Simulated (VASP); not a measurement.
# CuO (P1) in VASP: a series of runs, part 2 of 2

VASP 6.6.1. The steps go on from the part before.

### Step 4. Single point, PBEsol

This run uses another cell than the first one, of 9.29 Å³/atom.

The input, INCAR:

```
SYSTEM = CuO
PREC = Accurate
ENCUT = 520
EDIFF = 1E-7
ISMEAR = -1
SIGMA = 0.05
LREAL = .FALSE.
LASPH = .TRUE.
NELM = 100
ALGO = Normal
ISIF = 2
LWAVE = .FALSE.
LCHARG = .TRUE.
GGA = PS
LELF = .TRUE.
LVHAR = .TRUE.
NBANDS = 16
```

The input, KPOINTS:

```
Automatic mesh
0
G
  11 11 11
  0 0 0
```

The input, POSCAR:

```
CuO
1.0
    0.0000000000      2.1023544713      2.1023544713
    2.1023544713      0.0000000000      2.1023544713
    2.1023544713      2.1023544713      0.0000000000
Cu O
1 1
Direct
    0.0294977200      0.0281008700      0.9080259900
    0.4705022800      0.4718991300      0.5919740100
```

Potentials or basis: VASP PAW PBE potentials, release 64 (Cu, O).

Command:

```bash
$ cat potpaw_PBE.64/Cu/POTCAR potpaw_PBE.64/O/POTCAR > POTCAR
$ mpirun -np 1 vasp_std > vasp.out
```

OUTCAR:

```text
SYSTEM = CuO
   PREC = Accurate
   ENCUT = 520
   EDIFF = 1E-7
   ISMEAR = -1
   LREAL = .FALSE.
   LASPH = .TRUE.
   NELM = 100
   ISIF = 2
   GGA = PS

 ion  position               nearest neighbor table
   1  0.029  0.028  0.908-   2 1.87   2 1.87   2 1.90   2 2.37
   2  0.471  0.472  0.592-   1 1.87   1 1.87   1 1.90   1 2.37

  LATTYP: Found a face centered cubic cell.
 ALAT       =     4.2047089426

  Lattice vectors:

[... 642 lines left out ...]

------------------------ aborting loop because EDIFF is reached ----------------------------------------

  FORCE on cell =-STRESS in cart. coord.  units (eV):
  Direction    XX          YY          ZZ          XY          YZ          ZX
  --------------------------------------------------------------------------------------
  -------------------------------------------------------------------------------------
  Total        1.8705392      1.7625743      1.4191928     -0.5398357      0.4229889      0.4478491
  in kB      161.2610847    151.9533221    122.3500498    -46.5397831     36.4663051     38.6095279
  external PRESSURE =     145.1881522 kB  Pullay stress =       0.0000000 kB

 VOLUME and BASIS-vectors are now :
 -----------------------------------------------------------------------------
  energy-cutoff  :      520.00
  volume of cell :       18.58
      direct lattice vectors                 reciprocal lattice vectors
     0.000000000  2.102354471  2.102354471    -0.237828590  0.237828590  0.237828590
     2.102354471  0.000000000  2.102354471     0.237828590 -0.237828590  0.237828590
     2.102354471  2.102354471  0.000000000     0.237828590  0.237828590 -0.237828590

 POSITION                                       TOTAL-FORCE (eV/Angst)
 -----------------------------------------------------------------------------------
      1.96807      1.97101      0.12109         0.676381      0.616441     -0.435975
      2.23664      2.23370      1.98126        -0.676381     -0.616441      0.435975
 -----------------------------------------------------------------------------------
    total drift:                                0.000223      0.000018      0.000753

  FREE ENERGIE OF THE ION-ELECTRON SYSTEM (eV)
  ---------------------------------------------------
  free  energy   TOTEN  =       -10.0467060840 eV

  energy  without entropy=      -10.0265894688  energy(sigma->0) =      -10.03664778
```

OSZICAR:

```text
N       E                     dE             d eps       ncg     rms          rms(c)
DAV:   1     0.840692446780E+02    0.84069E+02   -0.76687E+03 23240   0.164E+03
DAV:   2    -0.851910117386E+01   -0.92588E+02   -0.82803E+02 22576   0.284E+02
DAV:   3    -0.129106322147E+02   -0.43915E+01   -0.41951E+01 26784   0.626E+01
DAV:   4    -0.129530196114E+02   -0.42387E-01   -0.42371E-01 24296   0.593E+00
DAV:   5    -0.129536123119E+02   -0.59270E-03   -0.59270E-03 28864   0.737E-01    0.116E+01
DAV:   6    -0.116083850103E+02    0.13452E+01   -0.12324E+01 25456   0.119E+02    0.904E+00
DAV:   7    -0.100884759168E+02    0.15199E+01   -0.41997E+00 26584   0.879E+01    0.173E+00
DAV:   8    -0.100727778583E+02    0.15698E-01   -0.26226E-01 30040   0.576E+00    0.107E+00
DAV:   9    -0.100477701997E+02    0.25008E-01   -0.20850E-02 37688   0.506E+00    0.294E-01
DAV:  10    -0.100468437337E+02    0.92647E-03   -0.32149E-03 32816   0.138E+00    0.143E-01
DAV:  11    -0.100466996898E+02    0.14404E-03   -0.84731E-04 32568   0.460E-01    0.339E-02
DAV:  12    -0.100467071595E+02   -0.74696E-05   -0.39049E-05 32680   0.218E-01    0.223E-02
DAV:  13    -0.100467061201E+02    0.10394E-05   -0.14273E-05 33640   0.754E-02    0.259E-03
DAV:  14    -0.100467060840E+02    0.36082E-07   -0.33616E-07 26360   0.883E-03
   1 F= -.10046706E+02 E0= -.10036648E+02  d E =-.201166E-01
```

Wall time 2.2 min (1 thread of Intel Xeon Platinum 8375C at 2.90GHz (Ice Lake), shared host); peak memory 0.31 GiB.

Results:

| Property | Result |
| --- | --- |
| Free energy | -10.0467 eV |
| Pressure | 14.5 GPa |
| Largest force | 1.014 eV/Å |
| Band gap on the k mesh | zero (an odd number of electrons rules out a gap without spin polarisation) |

Forces in eV/Å, atoms in the order of the input:
```
Cu   0.676  0.616 -0.436
O   -0.676 -0.616  0.436
```

Stress tensor (GPa, compression positive):
```
16.13 -4.65  3.86
-4.65 15.20  3.65
 3.86  3.65 12.24
```

Levels at points of the mesh, in eV from the Fermi level:
| k point | band 6 | band 7 | band 8 | band 9 | band 10 | band 11 | band 12 | band 13 |
| --- | --- | --- | --- | --- | --- | --- | --- | --- |
| (0.00, 0.00, 0.00) | -2.55 | -0.53 | -0.24 | -0.21 | 1.50 | 16.84 | 18.13 | 18.25 |

Caveat: the cell stands under pressure; the PAW data sets were made with another functional, which shifts forces and pressure a little; an odd number of electrons without spin polarisation forces a metal; a magnetic or distorted state may lie lower; semilocal functionals often make such compounds metallic where correlation or magnetic order opens a gap, which also shifts bond lengths. With open d or f shells a metallic result of PBEsol can be an artefact of self-interaction; +U or a hybrid may open a gap.

### Step 5. Overview

| level | cell | gap on the mesh (eV) | pressure (GPa) | largest force (eV/Å) |
| --- | --- | --- | --- | --- |
| PBEsol | a = 2.953 Å, angles 60.0°, 2 atoms | none | 19.7 | 1.18 |
| BLYP | a = 2.953 Å, angles 60.0°, 2 atoms | none | 38.5 | 1.44 |
| PBEsol | a = 2.973 Å, angles 60.0°, 2 atoms | none | 14.5 | 1.01 |

Alike in all rows: task single point; potentials or basis VASP PAW PBE potentials, release 64 (Cu, O); no spin polarisation; k mesh 11 × 11 × 11; cutoff (eV) 520; smearing fermi-dirac 0.05 eV.

Caveats: the cell stands under pressure; the PAW data sets were made with another functional, which shifts forces and pressure a little; an odd number of electrons without spin polarisation forces a metal; a magnetic or distorted state may lie lower; semilocal functionals often make such compounds metallic where correlation or magnetic order opens a gap, which also shifts bond lengths.

Absolute energies hang on the potentials; compare differences alone.
